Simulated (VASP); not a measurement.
# Fe (Fd-3m) in VASP: single point with LDA

Aim: the single point of Fe with LDA.

Everything below comes from runs of VASP 6.6.1. Logs are shortened: lines on timing, memory, paths and dates and some standing lists are left out, and cuts for length are marked.

## 1. The cell of the first run

The structure is cubic, space group Fd-3m (No. 227). The conventional cell has a = 4.758 Å, b = 4.758 Å, c = 4.758 Å, α = 90.00°, β = 90.00°, γ = 90.00°. Within 2.7 Å of Fe (site symmetry -43m) lie 4 Fe at 2.06 Å.

## 2. Single point, LDA

The input, INCAR:

```
SYSTEM = Fe
ALGO = Normal
EDIFF = 1E-6
ENCUT = 600
GGA_COMPAT = .FALSE.
ISIF = 2
ISMEAR = -1
LASPH = .TRUE.
LCHARG = .FALSE.
LREAL = .FALSE.
LWAVE = .FALSE.
NBANDS = 15
NELM = 120
PREC = Accurate
SIGMA = 0.13605693000000002
```

The input, KPOINTS:

```
k-points
0
G
  10 10 10
  0 0 0
```

The input, POSCAR:

```
Fe
1.0
    0.0000000000      2.3788064538      2.3788064538
    2.3788064538      0.0000000000      2.3788064538
    2.3788064538      2.3788064538      0.0000000000
Fe
2
Direct
    0.0000000000      0.0000000000      0.0000000000
    0.2500000000      0.2500000000      0.2500000000
```

Potentials or basis: VASP PAW LDA potentials, release 64 (Fe).

The run is started by

```sh
$ cat potpaw_LDA.64/Fe/POTCAR > POTCAR
$ mpirun -np 1 vasp_std > vasp.out
```

OUTCAR:

```text
SYSTEM = Fe
   EDIFF = 1E-6
   ENCUT = 600
   ISIF = 2
   ISMEAR = -1
   LASPH = .TRUE.
   LREAL = .FALSE.
   NELM = 120
   PREC = Accurate

 ion  position               nearest neighbor table
   1  0.000  0.000  0.000-   2 2.06   2 2.06   2 2.06   2 2.06
   2  0.250  0.250  0.250-   1 2.06   1 2.06   1 2.06   1 2.06

  LATTYP: Found a face centered cubic cell.
 ALAT       =     4.7576129076

  Lattice vectors:

 A1 = (   0.0000000000,   2.3788064538,   2.3788064538)
 A2 = (   2.3788064538,   0.0000000000,   2.3788064538)
 A3 = (   2.3788064538,   2.3788064538,   0.0000000000)

Analysis of symmetry for initial positions (statically):
=====================================================================
 Subroutine PRICEL returns:
 Original cell was already a primitive cell.

 Routine SETGRP: Setting up the symmetry group for a
 face centered cubic supercell.

 Subroutine GETGRP returns: Found 48 space group operations
 (whereof 24 operations were pure point group operations)
 out of a pool of 48 trial point group operations.

The static configuration has the point symmetry T_d .
 The point group associated with its full space group is O_h .

Analysis of symmetry for dynamics (positions and initial velocities):
=====================================================================
 Subroutine PRICEL returns:
 Original cell was already a primitive cell.

 Routine SETGRP: Setting up the symmetry group for a
 face centered cubic supercell.

 Subroutine GETGRP returns: Found 48 space group operations
 (whereof 24 operations were pure point group operations)
 out of a pool of 48 trial point group operations.

The dynamic configuration has the point symmetry T_d .
 The point group associated with its full space group is O_h .

 Subroutine INISYM returns: Found 48 space group operations
 (whereof 24 operations are pure point group operations),
 and found     1 'primitive' translations

----------------------------------------------------------------------------------------

                                     Primitive cell

  volume of cell :      26.9220

  direct lattice vectors                    reciprocal lattice vectors
     0.000000000  2.378806454  2.378806454    -0.210189442  0.210189442  0.210189442
     2.378806454  0.000000000  2.378806454     0.210189442 -0.210189442  0.210189442
     2.378806454  2.378806454  0.000000000     0.210189442  0.210189442 -0.210189442

  length of vectors
     3.364140349  3.364140349  3.364140349     0.364058792  0.364058792  0.364058792

  position of ions in fractional coordinates (direct lattice)
     0.000000000  0.000000000  0.000000000
     0.250000000  0.250000000  0.250000000

  ion indices of the primitive-cell ions
   primitive index   ion index
                 1           1
                 2           2

----------------------------------------------------------------------------------------

 KPOINTS: k-points

Automatic generation of k-mesh.
 Grid dimensions read from file:
 generate k-points for:   10   10   10

 Generating k-lattice:

  Cartesian coordinates                     Fractional coordinates (reciprocal lattice)
    -0.021018944  0.021018944  0.021018944     0.100000000  0.000000000  0.000000000
     0.021018944 -0.021018944  0.021018944     0.000000000  0.100000000  0.000000000
     0.021018944  0.021018944 -0.021018944     0.000000000  0.000000000  0.100000000

  Length of vectors
     0.036405879  0.036405879  0.036405879

  Shift w.r.t. Gamma in fractional coordinates (k-lattice)
     0.000000000  0.000000000  0.000000000

 Subroutine IBZKPT returns following result:
 ===========================================

 Found     47 irreducible k-points:

 Following reciprocal coordinates:
            Coordinates               Weight
  0.000000  0.000000  0.000000      1.000000
  0.100000  0.000000  0.000000      8.000000
  0.200000  0.000000  0.000000      8.000000
  0.300000  0.000000  0.000000      8.000000
  0.400000  0.000000  0.000000      8.000000
  0.500000  0.000000  0.000000      4.000000
[... 16 lines left out ...]
  0.300000  0.300000  0.000000      6.000000
  0.400000  0.300000  0.000000     24.000000
 [... further k-points ...]
   k-points           NKPTS =     47   k-points in BZ     NKDIM =     47   number of bands    NBANDS=     15
   number of dos      NEDOS =    301   number of ions     NIONS =      2
   total plane-waves  NPLWV =  21952
   dimension x,y,z NGX =    28 NGY =   28 NGZ =   28
   dimension x,y,z NGXF=    56 NGYF=   56 NGZF=   56
   ions per type =               2
   NGX,Y,Z   is equivalent  to a cutoff of  13.84, 13.84, 13.84 a.u.
   NGXF,Y,Z  is equivalent  to a cutoff of  27.67, 27.67, 27.67 a.u.
 SYSTEM =  Fe
   PREC   = accura    normal or accurate (medium, high low for compatibility)
   ISTART =      0    job   : 0-new  1-cont  2-samecut
   ICHARG =      2    charge: 1-file 2-atom 10-const
   ISPIN  =      1    spin polarized calculation?
   LNONCOLLINEAR =      F non collinear calculations
   LSORBIT =      F    spin-orbit coupling
   LASPH  =      T    aspherical Exc in radial PAW
   ENCUT  =  600.0 eV  44.10 Ry    6.64 a.u.   6.72  6.72  6.72*2*pi/ulx,y,z
   NELM   =    120;   NELMIN=  2; NELMDL= -5     # of ELM steps
   EDIFF  = 0.1E-05   stopping-criterion for ELM
   LREAL  =      F    real-space projection
   EDIFFG = 0.1E-04   stopping-criterion for IOM
   NSW    =      0    number of steps for IOM
   IBRION =     -1    ionic relax: 0-MD 1-quasi-New 2-CG
   NFREE  =      0    steps in history (QN), initial steepest desc. (CG)
   ISIF   =      2    stress and relaxation
   ISYM   =      2    0-nonsym 1-usesym 2-fastsym
   POTIM  = 0.5000    time-step for ionic-motion
   TEBEG  =    0.0;   TEEND  =   0.0 temperature during run
   PSTRESS=    0.0 pullay stress
   NELECT =      16.0000    total number of electrons
   NUPDOWN=      -1.0000    fix difference up-down
   EMIN   =  10.00;   EMAX   =-10.00  energy-range for DOS
   EFERMI =   0.00;   METHOD = LEGACY
   ISMEAR =    -1;   SIGMA  =   0.14  broadening in eV -4-tet -1-fermi 0-gaus
   EFERMI_NEDOS =   21; number of points for ismear=-14 and -15
   IALGO  =     38    algorithm
   IMIX   =      4    mixing-type and parameters
     AMIX     =   0.40;   BMIX     =  1.00
     AMIX_MAG =   1.60;   BMIX_MAG =  1.00
  volume/ion in A,a.u.               =      13.46        90.84
  Fermi-wavevector in a.u.,A,eV,Ry     =   1.376403  2.601025 25.776049  1.894486
  Thomas-Fermi vector in A             =   2.501651
   LORBIT       =      0    0 simple, 1 ext, 2 COOP (PROOUT), +10 PAW based schemes
   GGA     = CA    functional components
   LHFCALC =     F    Hartree Fock is set to
   AEXX    =    0.0000 exact exchange contribution
   IVDW    =     0    specifies the selected vdW correction
   LEPSILON=     F    determine dielectric tensor
   LRPA    =     F    only Hartree local field effects (RPA)
 non-spin polarized calculation
  energy-cutoff  :      600.00
  volume of cell :       26.92
 maximum number of plane-waves:       934
   NGX = 13   NGY = 13   NGZ = 13

 number of electron      15.9999994 magnetization

 Free energy of the ion-electron system (eV)
  ---------------------------------------------------
  ext. energy  EPLUGINS =         0.00000000
  ---------------------------------------------------
  free energy    TOTEN  =       -16.34945988 eV

  energy without entropy =      -16.20914929  energy(sigma->0) =      -16.27930458

 E-fermi :   4.0351     XC(G=0): -12.1765

 val. band max:        4.0176459697   @ k =   0.3000   0.2000   0.0000
 cond. band min:       4.0650483794   @ k =   0.4000   0.0000   0.0000
 fundamental gap:      0.0474024098
 Fermi energy:         4.0350755575

 k-point     1 :       0.0000    0.0000    0.0000
  band No.  band energies     occupation
      1      -2.9357      2.00000
      2       0.9770      2.00000
      3       0.9770      2.00000
      4       1.3804      2.00000
      5       1.3804      2.00000
      6       1.3804      2.00000
      7       3.5781      1.93280
      8       3.5781      1.93280
      9       3.5781      1.93280
     10       5.4039      0.00009
     11       5.4039      0.00009
     12      19.0746      0.00000
     13      19.0746      0.00000
     14      19.0746      0.00000
     15      19.3070      0.00000

 k-point     2 :       0.1000    0.0000    0.0000
  band No.  band energies     occupation
      1      -2.7184      2.00000
      2       0.8768      2.00000
      3       0.8768      2.00000
      4       1.3934      2.00000
      5       1.5386      2.00000
      6       1.5386      2.00000
      7       3.4550      1.97225
      8       3.5626      1.93982
      9       3.5626      1.93982
     10       5.4018      0.00009
     11       5.4018      0.00009
     12      15.9913      0.00000
     13      17.9452      0.00000
     14      17.9452      0.00000
     15      19.4177      0.00000

 k-point     3 :       0.2000    0.0000    0.0000
  band No.  band energies     occupation
      1      -2.0925      2.00000
      2       0.7873      2.00000
      3       0.7873      2.00000
      4       1.4546      2.00000
      5       1.7368      2.00000
      6       1.7368      2.00000
      7       3.1164      1.99767
      8       3.5842      1.92978
      9       3.5842      1.92978
     10       5.3818      0.00010
     11       5.3818      0.00010
     12      12.8639      0.00000
     13      16.9273      0.00000
     14      16.9273      0.00000
     15      18.5105      0.00000
[... 343 lines left out ...]
 k-point    23 :       0.3000    0.3000    0.0000
  band No.  band energies     occupation
      1      -0.5659      2.00000
      2       0.0499      2.00000
      3       1.4519      2.00000
      4       1.4519      2.00000
      5       1.7996      2.00000
      6       1.8935      2.00000
      7       2.5716      1.99996
      8       4.3847      0.14224
      9       4.3847      0.14224
     10       4.5089      0.05963
     11       5.6482      0.00001
     12      12.0073      0.00000
     13      12.0073      0.00000
     14      12.6710      0.00000
     15      16.0998      0.00000

 k-point    24 :       0.4000    0.3000    0.0000
  band No.  band energies     occupation
      1       0.0080      2.00000
      2       0.0560      2.00000
      3       1.4222      2.00000
      4       1.5078      2.00000
      5       1.7268      2.00000
      6       2.1218      2.00000
      7       2.7028      1.99989
      8       4.1577      0.57743
      9       4.6408      0.02305
     10       4.7872      0.00792
     11       5.7084      0.00001
     12      10.1919      0.00000
     13      11.1074      0.00000
     14      11.3286      0.00000
     15      16.2161      0.00000

 [... further k-points ...]

------------------------ aborting loop because EDIFF is reached ----------------------------------------

  FORCE on cell =-STRESS in cart. coord.  units (eV):
  Direction    XX          YY          ZZ          XY          YZ          ZX
  --------------------------------------------------------------------------------------
  -------------------------------------------------------------------------------------
  Total       -0.3597985     -0.3597985     -0.3597985      0.0000000      0.0000000      0.0000000
  in kB      -21.4122634    -21.4122634    -21.4122634      0.0000000      0.0000000      0.0000000
  external PRESSURE =     -21.4122634 kB  Pullay stress =       0.0000000 kB

 VOLUME and BASIS-vectors are now :
 -----------------------------------------------------------------------------
  energy-cutoff  :      600.00
  volume of cell :       26.92
      direct lattice vectors                 reciprocal lattice vectors
     0.000000000  2.378806454  2.378806454    -0.210189442  0.210189442  0.210189442
     2.378806454  0.000000000  2.378806454     0.210189442 -0.210189442  0.210189442
     2.378806454  2.378806454  0.000000000     0.210189442  0.210189442 -0.210189442

 POSITION                                       TOTAL-FORCE (eV/Angst)
 -----------------------------------------------------------------------------------
      0.00000      0.00000      0.00000        -0.000000      0.000000     -0.000000
      1.18940      1.18940      1.18940         0.000000     -0.000000      0.000000
 -----------------------------------------------------------------------------------
    total drift:                                0.000000      0.000000      0.000000

  FREE ENERGIE OF THE ION-ELECTRON SYSTEM (eV)
  ---------------------------------------------------
  free  energy   TOTEN  =       -16.3494598750 eV

  energy  without entropy=      -16.2091492949  energy(sigma->0) =      -16.27930458
```

Wall time 32 s (1 thread of Intel Xeon 8259CL, shared host); peak memory 0.15 GiB.

Results:

| Property | Result |
| --- | --- |
| Free energy | -16.3495 eV |
| Pressure | -2.1 GPa |
| Band gap on the k mesh | zero (band 8 reaches 4.38 eV, above the bottom of band 9 at 3.56 eV) |

Levels at points of the mesh, in eV from the Fermi level:
```csv
k point,band 4,band 5,band 6,band 7,band 8,band 9,band 10,band 11,band 12,band 13
"(0.00, 0.00, 0.00)",-2.65,-2.65,-2.65,-0.46,-0.46,-0.46,1.37,1.37,15.04,15.04
"(0.50, 0.00, 0.00)",-2.90,-2.70,-2.70,-1.09,0.19,0.19,1.08,1.08,2.72,11.38
"(0.50, 0.50, 0.00)",-2.61,-1.38,-1.38,-0.83,-0.83,1.30,1.30,2.96,2.96,5.69
```

Caveat: the run has no spin polarisation. Spin polarisation is off, so any magnetic state and its effect on volume and gap are missing.
